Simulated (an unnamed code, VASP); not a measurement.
**Two plane-wave programs on GaN**

```
Ga N
1.0
     2.96720    0.00000    0.00000
    -1.48360    2.56967    0.00000
     0.00000    0.00000    5.03293
Ga N
2 2
Cartesian
  0.0000 0.0000 0.0000
  0.0000 0.0000 2.5165
  0.0000 1.7131 1.2582
  1.4836 0.8566 3.7747
```

Alike in both runs: task single point; functional LDA; k mesh 12 × 12 × 6; no spin polarisation.

|  | VASP | unnamed code |
| --- | --- | --- |
| version | VASP 6.6.1 | unnamed code |
| potentials or method | VASP PAW LDA potentials, release 64 (Ga_d, N) | plane waves, PAW |
| plane-wave cutoff (eV) | 520 | 420 |
| occupations | gaussian, width 0.01 eV | fixed |
| valence electrons in the cell | 36 | 36 |

The unnamed code gave:

```
gap on the k mesh at the Fermi level (eV)                     : 1.07
pressure (GPa)                                                : -5.6
traceless stress, the component that is largest in VASP (GPa) : -0.50
```

Q: What did VASP give for the same quantities?

A: gap on the k mesh at the Fermi level (eV): 1.09; pressure (GPa): -4.4; traceless stress, the component that is largest in VASP (GPa): -0.42.

LDA's correlation is that of Perdew and Zunger in VASP and of Perdew and Wang (1992) in the unnamed code.
